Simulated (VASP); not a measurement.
# MnS (Fm-3m) in VASP: a series of runs

MnS is run at these levels: PBE; tasks: relaxation of cell and atoms, single point.

Program: VASP 6.6.1. These are calculated values, not measurements. Logs are shortened: lines on timing, memory, paths and dates and some standing lists are left out, and cuts for length are marked.

## 1. The cell of the first run

Symmetry: Fm-3m, No. 225, cubic system. The conventional cell has a = 4.691 Å, b = 4.691 Å, c = 4.691 Å, α = 90.00°, β = 90.00°, γ = 90.00°. Within 3.1 Å of Mn (site symmetry m-3m) lie 6 S at 2.35 Å. Within 3.1 Å of S (site symmetry m-3m) lie 6 Mn at 2.35 Å.

## 2. Relaxation of cell and atoms, PBE

File INCAR:

```
ALGO = Normal
EDIFF = 1E-7
EDIFFG = -0.002
ENCUT = 500
GGA = PE
GGA_COMPAT = F
IBRION = 2
ISIF = 3
ISMEAR = 0
LASPH = T
LCHARG = F
LREAL = F
LWAVE = F
NELM = 120
NELMIN = 4
NSW = 100
PREC = Accurate
SIGMA = 0.1
```

File KPOINTS:

```
k-points
0
Gamma
  16 16 16
```

File POSCAR:

```
MnS
1.0
    0.0000000000      2.3456649953      2.3456649953
    2.3456649953      0.0000000000      2.3456649953
    2.3456649953      2.3456649953      0.0000000000
Mn S
1 1
Direct
    0.0000000000      0.0000000000      0.0000000000
    0.5000000000      0.5000000000      0.5000000000
```

Potentials or basis: VASP PAW PBE potentials, release 64 (Mn_pv, S).

Launch:

```console
cat potpaw_PBE.64/Mn_pv/POTCAR potpaw_PBE.64/S/POTCAR > POTCAR
mpirun -np 1 vasp_std > vasp.out
```

OUTCAR:

```text
EDIFF = 1E-7
   EDIFFG = -0.002
   ENCUT = 500
   GGA = PE
   IBRION = 2
   ISIF = 3
   ISMEAR = 0
   LASPH = T
   LREAL = F
   NELM = 120
   NELMIN = 4
   NSW = 100
   PREC = Accurate

 ion  position               nearest neighbor table
   1  0.000  0.000  0.000-   2 2.35   2 2.35   2 2.35   2 2.35   2 2.35   2 2.35
   2  0.500  0.500  0.500-   1 2.35   1 2.35   1 2.35   1 2.35   1 2.35   1 2.35

  LATTYP: Found a face centered cubic cell.
 ALAT       =     4.6913299906

  Lattice vectors:

 A1 = (   0.0000000000,   2.3456649953,   2.3456649953)
 A2 = (   2.3456649953,   0.0000000000,   2.3456649953)
 A3 = (   2.3456649953,   2.3456649953,   0.0000000000)

Analysis of symmetry for initial positions (statically):
=====================================================================
 Subroutine PRICEL returns:
 Original cell was already a primitive cell.

 Routine SETGRP: Setting up the symmetry group for a
 face centered cubic supercell.

 Subroutine GETGRP returns: Found 48 space group operations
 (whereof 48 operations were pure point group operations)
 out of a pool of 48 trial point group operations.

The static configuration has the point symmetry O_h .

Analysis of symmetry for dynamics (positions and initial velocities):
=====================================================================
 Subroutine PRICEL returns:
 Original cell was already a primitive cell.

 Routine SETGRP: Setting up the symmetry group for a
 face centered cubic supercell.

 Subroutine GETGRP returns: Found 48 space group operations
 (whereof 48 operations were pure point group operations)
 out of a pool of 48 trial point group operations.

The dynamic configuration has the point symmetry O_h .

 Subroutine INISYM returns: Found 48 space group operations
 (whereof 48 operations are pure point group operations),
 and found     1 'primitive' translations

----------------------------------------------------------------------------------------

                                     Primitive cell

  volume of cell :      25.8124

  direct lattice vectors                    reciprocal lattice vectors
     0.000000000  2.345664995  2.345664995    -0.213159169  0.213159169  0.213159169
     2.345664995  0.000000000  2.345664995     0.213159169 -0.213159169  0.213159169
     2.345664995  2.345664995  0.000000000     0.213159169  0.213159169 -0.213159169

  length of vectors
     3.317271249  3.317271249  3.317271249     0.369202510  0.369202510  0.369202510

  position of ions in fractional coordinates (direct lattice)
     0.000000000  0.000000000  0.000000000
     0.500000000  0.500000000  0.500000000

  ion indices of the primitive-cell ions
   primitive index   ion index
                 1           1
                 2           2

----------------------------------------------------------------------------------------

 KPOINTS: k-points

Automatic generation of k-mesh.
 Grid dimensions read from file:
 generate k-points for:   16   16   16

 Generating k-lattice:

  Cartesian coordinates                     Fractional coordinates (reciprocal lattice)
    -0.013322448  0.013322448  0.013322448     0.062500000  0.000000000  0.000000000
     0.013322448 -0.013322448  0.013322448     0.000000000  0.062500000  0.000000000
     0.013322448  0.013322448 -0.013322448     0.000000000  0.000000000  0.062500000

  Length of vectors
     0.023075157  0.023075157  0.023075157

  Shift w.r.t. Gamma in fractional coordinates (k-lattice)
     0.000000000  0.000000000  0.000000000

 Subroutine IBZKPT returns following result:
 ===========================================

 Found    145 irreducible k-points:

 Following reciprocal coordinates:
            Coordinates               Weight
  0.000000  0.000000  0.000000      1.000000
  0.062500  0.000000  0.000000      8.000000
  0.125000  0.000000  0.000000      8.000000
  0.187500  0.000000  0.000000      8.000000
  0.250000  0.000000  0.000000      8.000000
  0.312500  0.000000  0.000000      8.000000
[... 16 lines left out ...]
 -0.125000  0.062500  0.000000     24.000000
 -0.062500  0.062500  0.000000     12.000000
 [... further k-points ...]
   k-points           NKPTS =    145   k-points in BZ     NKDIM =    145   number of bands    NBANDS=     13
   number of dos      NEDOS =    301   number of ions     NIONS =      2
   total plane-waves  NPLWV =  13824
   dimension x,y,z NGX =    24 NGY =   24 NGZ =   24
   dimension x,y,z NGXF=    48 NGYF=   48 NGZF=   48
   ions per type =               1   1
   NGX,Y,Z   is equivalent  to a cutoff of  12.03, 12.03, 12.03 a.u.
   NGXF,Y,Z  is equivalent  to a cutoff of  24.06, 24.06, 24.06 a.u.
 SYSTEM =  unknown system
   PREC   = accura    normal or accurate (medium, high low for compatibility)
   ISTART =      0    job   : 0-new  1-cont  2-samecut
   ICHARG =      2    charge: 1-file 2-atom 10-const
   ISPIN  =      1    spin polarized calculation?
   LNONCOLLINEAR =      F non collinear calculations
   LSORBIT =      F    spin-orbit coupling
   LASPH  =      T    aspherical Exc in radial PAW
   ENCUT  =  500.0 eV  36.75 Ry    6.06 a.u.   6.05  6.05  6.05*2*pi/ulx,y,z
   NELM   =    120;   NELMIN=  4; NELMDL= -5     # of ELM steps
   EDIFF  = 0.1E-06   stopping-criterion for ELM
   LREAL  =      F    real-space projection
   EDIFFG = -.2E-02   stopping-criterion for IOM
   NSW    =    100    number of steps for IOM
   IBRION =      2    ionic relax: 0-MD 1-quasi-New 2-CG
   NFREE  =      1    steps in history (QN), initial steepest desc. (CG)
   ISIF   =      3    stress and relaxation
   ISYM   =      2    0-nonsym 1-usesym 2-fastsym
   POTIM  = 0.5000    time-step for ionic-motion
   TEBEG  =    0.0;   TEEND  =   0.0 temperature during run
   PSTRESS=    0.0 pullay stress
   NELECT =      19.0000    total number of electrons
   NUPDOWN=      -1.0000    fix difference up-down
   EMIN   =  10.00;   EMAX   =-10.00  energy-range for DOS
   EFERMI =   0.00;   METHOD = LEGACY
   ISMEAR =     0;   SIGMA  =   0.10  broadening in eV -4-tet -1-fermi 0-gaus
   EFERMI_NEDOS =   21; number of points for ismear=-14 and -15
   IALGO  =     38    algorithm
   IMIX   =      4    mixing-type and parameters
     AMIX     =   0.40;   BMIX     =  1.00
     AMIX_MAG =   1.60;   BMIX_MAG =  1.00
  volume/ion in A,a.u.               =      12.91        87.10
  Fermi-wavevector in a.u.,A,eV,Ry     =   1.478144  2.793287 29.727497  2.184909
  Thomas-Fermi vector in A             =   2.592461
   LORBIT       =      0    0 simple, 1 ext, 2 COOP (PROOUT), +10 PAW based schemes
   GGA     = PE    functional components
   LHFCALC =     F    Hartree Fock is set to
   AEXX    =    0.0000 exact exchange contribution
   IVDW    =     0    specifies the selected vdW correction
   LEPSILON=     F    determine dielectric tensor
   LRPA    =     F    only Hartree local field effects (RPA)
 conjugate gradient relaxation of ions
 non-spin polarized calculation
 Gauss-broadening in eV      SIGMA  =   0.10
  energy-cutoff  :      500.00
  volume of cell :       25.81
 maximum number of plane-waves:       670
   NGX = 13   NGY = 13   NGZ = 13

--------------------------------------- Ionic step        1  -------------------------------------------

 number of electron      18.9999990 magnetization

 Free energy of the ion-electron system (eV)
  ---------------------------------------------------
  ext. energy  EPLUGINS =         0.00000000
  ---------------------------------------------------
  free energy    TOTEN  =       -12.83589100 eV

  energy without entropy =      -12.79500524  energy(sigma->0) =      -12.81544812

 E-fermi :  10.0188     XC(G=0): -12.3458

 val. band max:       10.0186770342   @ k =  -0.4375   0.5000   0.0625
 cond. band min:      10.0220363237   @ k =  -0.4375   0.2500   0.1250
 fundamental gap:      0.0033592895
 Fermi energy:        10.0187965124

 k-point     1 :       0.0000    0.0000    0.0000
  band No.  band energies     occupation
      1     -37.9190      2.00000
      2     -37.9190      2.00000
      3     -37.9190      2.00000
      4      -6.4882      2.00000
      5       8.2509      2.00000
      6       8.2509      2.00000
      7       8.2509      2.00000
      8       8.3461      2.00000
      9       8.3461      2.00000
     10       8.3461      2.00000
     11       8.5101      2.00000
     12       8.5102      2.00000
     13      15.5024      0.00000

 k-point     2 :       0.0625    0.0000    0.0000
  band No.  band energies     occupation
      1     -37.9207      2.00000
      2     -37.9192      2.00000
      3     -37.9192      2.00000
      4      -6.4279      2.00000
      5       7.5421      2.00000
      6       7.6323      2.00000
      7       7.6323      2.00000
      8       8.4133      2.00000
      9       8.4133      2.00000
     10       8.7844      2.00000
     11       9.1492      2.00000
[... 412 lines left out ...]
 POSITION                                       TOTAL-FORCE (eV/Angst)
 -----------------------------------------------------------------------------------
      2.34809      2.34809      4.69618        -0.000000      0.000000      0.000000
      2.34809      2.34809      2.34809         0.000000     -0.000000     -0.000000
 -----------------------------------------------------------------------------------
    total drift:                               -0.000000     -0.000000     -0.000000

  FREE ENERGIE OF THE ION-ELECTRON SYSTEM (eV)
  ---------------------------------------------------
  free  energy   TOTEN  =       -12.8359023138 eV

  energy  without entropy=      -12.7949208072  energy(sigma->0) =      -12.81541156

--------------------------------------- Ionic step        3  -------------------------------------------

 number of electron      18.9999990 magnetization

 Free energy of the ion-electron system (eV)
  ---------------------------------------------------
  ext. energy  EPLUGINS =         0.00000000
  ---------------------------------------------------
  free energy    TOTEN  =       -12.83592707 eV

  energy without entropy =      -12.79498858  energy(sigma->0) =      -12.81545783

 E-fermi :   9.9945     XC(G=0): -12.3368

 val. band max:        9.9942154473   @ k =  -0.3750   0.2500   0.0000
 cond. band min:       9.9946627636   @ k =  -0.4375   0.5000   0.0625
 fundamental gap:      0.0004473163
 Fermi energy:         9.9945262017

 k-point     1 :       0.0000    0.0000    0.0000
  band No.  band energies     occupation
      1     -37.9423      2.00000
      2     -37.9423      2.00000
      3     -37.9423      2.00000
      4      -6.4988      2.00000
      5       8.2266      2.00000
      6       8.2266      2.00000
      7       8.2266      2.00000
      8       8.3275      2.00000
      9       8.3275      2.00000
     10       8.3275      2.00000
     11       8.4908      2.00000
     12       8.4908      2.00000
     13      15.4587      0.00000

 k-point     2 :       0.0625    0.0000    0.0000
  band No.  band energies     occupation
      1     -37.9439      2.00000
      2     -37.9425      2.00000
      3     -37.9425      2.00000
      4      -6.4387      2.00000
      5       7.5213      2.00000
      6       7.6115      2.00000
      7       7.6115      2.00000
      8       8.3945      2.00000
      9       8.3945      2.00000
     10       8.7626      2.00000
     11       9.1264      2.00000
[... 376 lines left out ...]
 POSITION                                       TOTAL-FORCE (eV/Angst)
 -----------------------------------------------------------------------------------
      0.00000      0.00000     -0.00000        -0.000000     -0.000000     -0.000000
      2.34698      2.34698      2.34698         0.000000      0.000000      0.000000
 -----------------------------------------------------------------------------------
    total drift:                                0.000000     -0.000000     -0.000000

  FREE ENERGIE OF THE ION-ELECTRON SYSTEM (eV)
  ---------------------------------------------------
  free  energy   TOTEN  =       -12.8359270726 eV

  energy  without entropy=      -12.7949885775  energy(sigma->0) =      -12.81545783

 reached required accuracy - stopping structural energy minimisation
```

Run time: 54 s. Hardware: 1 thread of Intel Xeon 8481C, shared host; peak memory 0.18 GiB.

Results:

```yaml
Free_energy: -12.8359 eV
Relaxed_volume: 12.93 Å³/atom
Relaxed_cell: a = 3.319 Å, b = 3.319 Å, c = 3.319 Å, α = 60.00°, β = 60.00°, γ = 60.00°
Space_group_after_relaxing_to_0.1_Å: Fm-3m (No. 225)
Energy_gained_by_relaxing: 0.0 meV/atom
Ionic_steps: 3
Pressure_after_relaxing: 0.0 GPa
Band_gap_on_the_k_mesh: zero (an odd number of electrons rules out a gap without spin polarisation)
```

Final structure:
```xyz
2
Lattice="0.0000 2.3470 2.3470 2.3470 0.0000 2.3470 2.3470 2.3470 0.0000" Properties=species:S:1:pos:R:3 pbc="T T T"
Mn    0.0000    0.0000    0.0000
S     2.3470    2.3470    2.3470
```

Caveat: an odd number of electrons without spin polarisation forces a metal; a magnetic or distorted state may lie lower; the run has no spin polarisation; semilocal functionals often make such compounds metallic where correlation or magnetic order opens a gap, which also shifts bond lengths.

## 3. Single point, PBE

File INCAR:

```
PREC = Accurate
ENCUT = 500
EDIFF = 1E-6
ISMEAR = 0
SIGMA = 0.1
LREAL = F
LASPH = T
NELM = 120
ALGO = Normal
ISIF = 2
LWAVE = F
LCHARG = T
GGA = PE
LELF = T
LVHAR = T
NBANDS = 16
GGA_COMPAT = F
```

File KPOINTS:

```
Automatic mesh
0
Gamma
  16 16 16
```

File POSCAR:

```
MnS
1.0
    0.0000000000      2.3468236396      2.3468236396
    2.3468236396      0.0000000000      2.3468236396
    2.3468236396      2.3468236396      0.0000000000
Mn S
1 1
Direct
    0.0000000000      0.0000000000      0.0000000000
    0.5000000000      0.5000000000      0.5000000000
```

Potentials or basis: VASP PAW PBE potentials, release 64 (Mn_pv, S).

Launch:

```console
cat potpaw_PBE.64/Mn_pv/POTCAR potpaw_PBE.64/S/POTCAR > POTCAR
mpirun -np 1 vasp_std > vasp.out
```

It took 62 s on 1 thread of Intel Xeon 8481C, shared host; peak memory 0.18 GiB.

The run converged. Its results:

| Item | Value |
| --- | --- |
| Free energy | -12.8360 eV |
| Pressure | -0.1 GPa |
| Band gap on the k mesh | zero (an odd number of electrons rules out a gap without spin polarisation) |

Levels at points of the mesh, in eV from the Fermi level:
| k point | band 7 | band 8 | band 9 | band 10 | band 11 | band 12 |
| --- | --- | --- | --- | --- | --- | --- |
| (0.00, 0.00, 0.00) | -1.77 | -1.67 | -1.67 | -1.67 | -1.50 | -1.50 |
| (0.50, 0.00, 0.00) | -4.99 | -0.32 | -0.32 | 0.16 | 3.35 | 3.35 |
| (0.50, 0.50, 0.00) | -3.96 | -3.08 | -0.91 | 0.01 | 0.01 | 0.68 |

Caveat: an odd number of electrons without spin polarisation forces a metal; a magnetic or distorted state may lie lower; the run has no spin polarisation; semilocal functionals often make such compounds metallic where correlation or magnetic order opens a gap, which also shifts bond lengths. With open d or f shells a metallic result of PBE can be an artefact of self-interaction; +U or a hybrid may open a gap.

(Continued in part 2 of 2.)

The gap in the log of VASP goes by the Fermi energy; the results here count the filled bands.